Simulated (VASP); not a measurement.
# H (P4/mmm) in VASP: single point with LDA

Aim: the single point of H with LDA.

Program: VASP 6.6.1. These are calculated values, not measurements. Logs are shortened: lines on timing, memory, paths and dates and some standing lists are left out, and cuts for length are marked.

## 1. The cell of the first run

The structure is tetragonal, space group P4/mmm (No. 123). Conventional cell: a = 3.117 Å, b = 3.117 Å, c = 7.202 Å, α = 90.00°, β = 90.00°, γ = 90.00°. Within 4.1 Å of H (site symmetry 4/mmm) lie 4 H at 3.12 Å.

## 2. Single point, LDA

Contents of INCAR:

```
PREC = Accurate ; ENCUT = 520
EDIFF = 1E-6 ; ISMEAR = 1
SIGMA = 0.1 ; LREAL = F
LASPH = T ; NELM = 60
ALGO = Normal ; ISIF = 2
LWAVE = F ; LCHARG = F
GGA = CA ; NBANDS = 8
```

Contents of KPOINTS:

```
Automatic mesh
0
Gamma
  4 4 4
```

Contents of POSCAR:

```
H
1.0
    4.4080000000      0.0000000000      0.0000000000
    0.0000000000      4.4080000000      0.0000000000
    0.0000000000      0.0000000000      7.2020000000
H
2
Direct
    0.0000000000      0.0000000000      0.0000000000
    0.5000000000      0.5000000000      0.0000000000
```

Potentials or basis: VASP PAW LDA potentials, release 64 (H).

On the command line:

```console
$ cat potpaw_LDA.64/H/POTCAR > POTCAR
$ mpirun -np 1 vasp_std > vasp.out
```

OUTCAR:

```text
PREC = Accurate
   ENCUT = 520
   EDIFF = 1E-6
   ISMEAR = 1
   LREAL = F
   LASPH = T
   NELM = 60
   ISIF = 2
   GGA = CA

 ion  position               nearest neighbor table
   1  0.000  0.000  0.000-
   2  0.500  0.500  0.000-

  LATTYP: Found a simple tetragonal cell.
 ALAT       =     4.4080000000
 C/A-ratio  =     1.6338475499

  Lattice vectors:

 A1 = (   4.4080000000,   0.0000000000,   0.0000000000)
 A2 = (   0.0000000000,   4.4080000000,   0.0000000000)
 A3 = (   0.0000000000,   0.0000000000,   7.2020000000)

Analysis of symmetry for initial positions (statically):
=====================================================================
 Subroutine PRICEL returns following result:

  LATTYP: Found a simple tetragonal cell.
 ALAT       =     3.1169266915
 C/A-ratio  =     2.3106093639

  Lattice vectors:

 A1 = (   2.2040000000,  -2.2040000000,   0.0000000000)
 A2 = (   2.2040000000,   2.2040000000,   0.0000000000)
 A3 = (   0.0000000000,   0.0000000000,   7.2020000000)

   2 primitive cells build up your supercell.

 Routine SETGRP: Setting up the symmetry group for a
 simple tetragonal supercell.

 Subroutine GETGRP returns: Found 16 space group operations
 (whereof 16 operations were pure point group operations)
 out of a pool of 16 trial point group operations.

The static configuration has the point symmetry D_4h.

Analysis of symmetry for dynamics (positions and initial velocities):
=====================================================================
 Subroutine PRICEL returns following result:

  LATTYP: Found a simple tetragonal cell.
 ALAT       =     3.1169266915
 C/A-ratio  =     2.3106093639

  Lattice vectors:

 A1 = (   2.2040000000,  -2.2040000000,   0.0000000000)
 A2 = (   2.2040000000,   2.2040000000,   0.0000000000)
 A3 = (   0.0000000000,   0.0000000000,   7.2020000000)

   2 primitive cells build up your supercell.

 Routine SETGRP: Setting up the symmetry group for a
 simple tetragonal supercell.

 Subroutine GETGRP returns: Found 16 space group operations
 (whereof 16 operations were pure point group operations)
 out of a pool of 16 trial point group operations.

The dynamic configuration has the point symmetry D_4h.

 Subroutine INISYM returns: Found 16 space group operations
 (whereof 16 operations are pure point group operations),
 and found     2 'primitive' translations

----------------------------------------------------------------------------------------

                                     Primitive cell

  volume of cell :      69.9691

  direct lattice vectors                    reciprocal lattice vectors
     2.204000000 -2.204000000  0.000000000     0.226860254 -0.226860254  0.000000000
     2.204000000  2.204000000  0.000000000     0.226860254  0.226860254  0.000000000
     0.000000000  0.000000000  7.202000000     0.000000000  0.000000000  0.138850319

  length of vectors
     3.116926691  3.116926691  7.202000000     0.320828848  0.320828848  0.138850319

  position of ions in fractional coordinates (direct lattice)
     0.000000000  0.000000000  0.000000000

  ion indices of the primitive-cell ions
   primitive index   ion index
                 1           1

----------------------------------------------------------------------------------------

 KPOINTS: Automatic mesh

Automatic generation of k-mesh.
 Grid dimensions read from file:
 generate k-points for:    4    4    4

 Generating k-lattice:

  Cartesian coordinates                     Fractional coordinates (reciprocal lattice)
     0.056715064  0.000000000  0.000000000     0.250000000  0.000000000  0.000000000
     0.000000000  0.056715064  0.000000000     0.000000000  0.250000000  0.000000000
     0.000000000  0.000000000  0.034712580     0.000000000  0.000000000  0.250000000

  Length of vectors
     0.056715064  0.056715064  0.034712580

  Shift w.r.t. Gamma in fractional coordinates (k-lattice)
     0.000000000  0.000000000  0.000000000

 Subroutine IBZKPT returns following result:
 ===========================================

 Found     18 irreducible k-points:

 Following reciprocal coordinates:
            Coordinates               Weight
  0.000000  0.000000  0.000000      1.000000
  0.250000  0.000000  0.000000      4.000000
  0.500000  0.000000  0.000000      2.000000
  0.250000  0.250000  0.000000      4.000000
  0.500000  0.250000  0.000000      4.000000
  0.500000  0.500000  0.000000      1.000000
[... 10 lines left out ...]
  0.500000  0.250000  0.500000      4.000000
  0.500000  0.500000  0.500000      1.000000
   k-points           NKPTS =     18   k-points in BZ     NKDIM =     18   number of bands    NBANDS=      8
   number of dos      NEDOS =    301   number of ions     NIONS =      2
   total plane-waves  NPLWV =  69984
   dimension x,y,z NGX =    36 NGY =   36 NGZ =   54
   dimension x,y,z NGXF=    72 NGYF=   72 NGZF=  108
   ions per type =               2
   NGX,Y,Z   is equivalent  to a cutoff of  13.58, 13.58, 12.46 a.u.
   NGXF,Y,Z  is equivalent  to a cutoff of  27.15, 27.15, 24.93 a.u.
 SYSTEM =  unknown system
   PREC   = accura    normal or accurate (medium, high low for compatibility)
   ISTART =      0    job   : 0-new  1-cont  2-samecut
   ICHARG =      2    charge: 1-file 2-atom 10-const
   ISPIN  =      1    spin polarized calculation?
   LNONCOLLINEAR =      F non collinear calculations
   LSORBIT =      F    spin-orbit coupling
   LASPH  =      T    aspherical Exc in radial PAW
   ENCUT  =  520.0 eV  38.22 Ry    6.18 a.u.   8.20  8.20 13.39*2*pi/ulx,y,z
   NELM   =     60;   NELMIN=  2; NELMDL= -5     # of ELM steps
   EDIFF  = 0.1E-05   stopping-criterion for ELM
   LREAL  =      F    real-space projection
   EDIFFG = 0.1E-04   stopping-criterion for IOM
   NSW    =      0    number of steps for IOM
   IBRION =     -1    ionic relax: 0-MD 1-quasi-New 2-CG
   NFREE  =      0    steps in history (QN), initial steepest desc. (CG)
   ISIF   =      2    stress and relaxation
   ISYM   =      2    0-nonsym 1-usesym 2-fastsym
   POTIM  = 0.5000    time-step for ionic-motion
   TEBEG  =    0.0;   TEEND  =   0.0 temperature during run
   PSTRESS=    0.0 pullay stress
   NELECT =       2.0000    total number of electrons
   NUPDOWN=      -1.0000    fix difference up-down
   EMIN   =  10.00;   EMAX   =-10.00  energy-range for DOS
   EFERMI =   0.00;   METHOD = LEGACY
   ISMEAR =     1;   SIGMA  =   0.10  broadening in eV -4-tet -1-fermi 0-gaus
   EFERMI_NEDOS =   21; number of points for ismear=-14 and -15
   IALGO  =     38    algorithm
   IMIX   =      4    mixing-type and parameters
     AMIX     =   0.40;   BMIX     =  1.00
     AMIX_MAG =   1.60;   BMIX_MAG =  1.00
  volume/ion in A,a.u.               =      69.97       472.17
  Fermi-wavevector in a.u.,A,eV,Ry     =   0.397289  0.750767  2.147519  0.157838
  Thomas-Fermi vector in A             =   1.344024
   LORBIT       =      0    0 simple, 1 ext, 2 COOP (PROOUT), +10 PAW based schemes
   GGA     = CA    functional components
   LHFCALC =     F    Hartree Fock is set to
   AEXX    =    0.0000 exact exchange contribution
   IVDW    =     0    specifies the selected vdW correction
   LEPSILON=     F    determine dielectric tensor
   LRPA    =     F    only Hartree local field effects (RPA)
 non-spin polarized calculation
 Methfessel and Paxton  Order N= 1 SIGMA  =   0.10
  energy-cutoff  :      520.00
  volume of cell :      139.94
 maximum number of plane-waves:      3800
 NGX is ok and might be reduce to    36

 number of electron       1.9999999 magnetization

 Free energy of the ion-electron system (eV)
  ---------------------------------------------------
  ext. energy  EPLUGINS =         0.00000000
  ---------------------------------------------------
  free energy    TOTEN  =        -0.93106273 eV

  energy without entropy =       -0.92183814  energy(sigma->0) =       -0.92798786

 E-fermi :  -6.2037     XC(G=0):  -2.7766

 val. band max:       -6.2989507945   @ k =   0.5000   0.0000   0.5000
 cond. band min:      -6.1898762472   @ k =   0.5000   0.2500   0.0000
 fundamental gap:      0.1090745473
 Fermi energy:        -6.2037436299

 k-point     1 :       0.0000    0.0000    0.0000
  band No.  band energies     occupation
      1      -7.3969      2.00000
      2      -5.0700     -0.00000
      3       0.2607      0.00000
      4       0.3759      0.00000
      5       3.8145      0.00000
      6       3.8145      0.00000
      7       5.2110      0.00000
      8       5.2861      0.00000

 k-point     2 :       0.2500    0.0000    0.0000
  band No.  band energies     occupation
      1      -7.0935      2.00000
      2      -5.4367     -0.00000
      3       0.6594      0.00000
      4       0.8554      0.00000
      5       2.5205      0.00000
      6       4.2946      0.00000
      7       4.6212      0.00000
      8       4.6507      0.00000

 k-point     3 :       0.5000    0.0000    0.0000
  band No.  band energies     occupation
      1      -6.3025      2.04759
      2      -6.3025      2.04759
      3       1.6231      0.00000
      4       1.6231      0.00000
      5       2.2901      0.00000
      6       2.2901      0.00000
      7       3.9703      0.00000
      8       3.9703      0.00000
[... 144 lines left out ...]
 k-point    17 :       0.5000    0.2500    0.5000
  band No.  band energies     occupation
      1      -6.1871      0.72208
      2      -6.1871      0.72208
      3       1.4468      0.00000
      4       1.4468      0.00000
      5       1.6999      0.00000
      6       1.6999      0.00000
      7       5.5144      0.00000
      8       5.5162      0.00000

 k-point    18 :       0.5000    0.5000    0.5000
  band No.  band energies     occupation
      1      -6.0655     -0.06480
      2      -6.0655     -0.06480
      3       0.7113      0.00000
      4       0.7113      0.00000
      5       2.9111      0.00000
      6       2.9111      0.00000
      7       3.4088      0.00000
      8       3.4088      0.00000

------------------------ aborting loop because EDIFF is reached ----------------------------------------

  FORCE on cell =-STRESS in cart. coord.  units (eV):
  Direction    XX          YY          ZZ          XY          YZ          ZX
  --------------------------------------------------------------------------------------
  -------------------------------------------------------------------------------------
  Total       -1.8019941     -1.8019941     -0.0152745      0.0000000      0.0000000      0.0000000
  in kB      -20.6313511    -20.6313511     -0.1748799      0.0000000      0.0000000      0.0000000
  external PRESSURE =     -13.8125273 kB  Pullay stress =       0.0000000 kB

 VOLUME and BASIS-vectors are now :
 -----------------------------------------------------------------------------
  energy-cutoff  :      520.00
  volume of cell :      139.94
      direct lattice vectors                 reciprocal lattice vectors
     4.408000000  0.000000000  0.000000000     0.226860254  0.000000000  0.000000000
     0.000000000  4.408000000  0.000000000     0.000000000  0.226860254  0.000000000
     0.000000000  0.000000000  7.202000000     0.000000000  0.000000000  0.138850319

 POSITION                                       TOTAL-FORCE (eV/Angst)
 -----------------------------------------------------------------------------------
      0.00000      0.00000      0.00000        -0.000000     -0.000000      0.000000
      2.20400      2.20400      0.00000         0.000000      0.000000     -0.000000
 -----------------------------------------------------------------------------------
    total drift:                                0.000000      0.000000     -0.000000

  FREE ENERGIE OF THE ION-ELECTRON SYSTEM (eV)
  ---------------------------------------------------
  free  energy   TOTEN  =        -0.9310627278 eV

  energy  without entropy=       -0.9218381364  energy(sigma->0) =       -0.92798786
```

It took 9.6 s on 1 thread of Intel Xeon Platinum 8259CL at 2.50GHz (Skylake/Cascade Lake), shared host; peak memory 0.19 GiB.

What came out:

| Quantity | Value |
| --- | --- |
| Free energy | -0.9311 eV |
| Pressure | -1.4 GPa |
| Band gap on the k mesh | zero (bands 1 and 2 overlap by 0.24 eV) |

Levels at points of the mesh, in eV from the Fermi level:
```
           k point  band 1  band 2  band 3  band 4
(0.00, 0.00, 0.00)   -1.19    1.13    6.46    6.58
(0.50, 0.00, 0.00)   -0.10   -0.10    7.83    7.83
(0.50, 0.50, 0.00)    0.14    0.14    6.82    6.82
(0.00, 0.00, 0.50)   -1.19    1.13    5.50    8.57
(0.50, 0.00, 0.50)   -0.10   -0.10    7.43    7.43
(0.50, 0.50, 0.50)    0.14    0.14    6.92    6.92
```

Caveat: the nearest neighbours stand farther apart than a usual bond.

The gap in the log of VASP goes by the Fermi energy; the results here count the filled bands.